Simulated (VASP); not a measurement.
Input of a VASP 6.6.1 run:

File POSCAR:

```
WSe2
1.0
    3.3135232921      0.0000000000      0.0000000000
   -1.6567616461      2.8695953470      0.0000000000
    0.0000000000      0.0000000000     25.4432734133
Se W
2 1
Direct
    0.6666666667      0.3333333333      0.5491414336
    0.6666666667      0.3333333333      0.6830886210
    0.3333333333      0.6666666667      0.6182005806
```

The input INCAR.step1:

```
SYSTEM = WSe2
PREC     = Accurate       ! precision mode
ENCUT    = 440            ! plane-wave cutoff, eV
ISMEAR   = 0              ! smearing method
SIGMA    = 0.04           ! smearing width, eV
LREAL    = .FALSE.        ! projectors in reciprocal space
LASPH    = .TRUE.         ! aspherical terms in the spheres
NELM     = 120            ! most SCF steps
LDIPOL   = .TRUE.       
IDIPOL   = 3            
DIPOL    = 0.5 0.5 0.617
NBANDS   = 20             ! bands
GGA      = PE             ! functional
ALGO     = Normal         ! electronic algorithm
EDIFF    = 1E-5           ! SCF threshold, eV
LWAVE    = .TRUE.         ! write WAVECAR
LCHARG   = .FALSE.        ! write CHGCAR
GGA_COMPAT= .FALSE.      
NELMDL   = -8
```

INCAR.step2

```
SYSTEM = WSe2
PREC     = Accurate       ! precision mode
ENCUT    = 440            ! plane-wave cutoff, eV
EDIFF    = 1E-6           ! SCF threshold, eV
ISMEAR   = 0              ! smearing method
SIGMA    = 0.04           ! smearing width, eV
LREAL    = .FALSE.        ! projectors in reciprocal space
LASPH    = .TRUE.         ! aspherical terms in the spheres
NELM     = 120            ! most SCF steps
ALGO     = Normal         ! electronic algorithm
ISIF     = 2              ! what is computed and relaxed
LWAVE    = .FALSE.        ! write WAVECAR
LCHARG   = .FALSE.        ! write CHGCAR
LDIPOL   = .TRUE.       
IDIPOL   = 3            
DIPOL    = 0.5 0.5 0.617
METAGGA  = R2SCAN         ! meta-GGA
LMIXTAU  = .TRUE.       
NBANDS   = 20             ! bands
ISTART   = 1            
GGA_COMPAT= .FALSE.
```

Contents of KPOINTS:

```
Automatic mesh
0
G
  12 12 1
  0 0 0
```

Potentials or basis: VASP PAW PBE potentials, release 64 (Se, W_sv).

Command:

```sh
$ cat potpaw_PBE.64/Se/POTCAR potpaw_PBE.64/W_sv/POTCAR > POTCAR
$ cp INCAR.step1 INCAR
$ mpirun -np 1 vasp_std > vasp.out
$ cp INCAR.step2 INCAR
$ mpirun -np 1 vasp_std > vasp.out
```

Q: Predict the largest force.

A: 1.430 eV/Å.

Q: Estimate the band gap on the k mesh.

A: 1.72 eV (least direct gap 1.73 eV).

Forces in eV/Å, atoms in the order of the input:
```
Se   0.000  0.000  1.369
Se   0.000  0.000  0.061
W    0.000  0.000 -1.430
```

Caveat: the PAW data sets were made with another functional, which shifts forces and pressure a little; spin-orbit coupling is left out, which moves the levels of the heavy elements.

The r2SCAN single point behind this (3 atoms in its input) took 6 min (wall time) on one MPI rank of Intel Xeon (Emerald Rapids). The host was shared, so the time is rough.
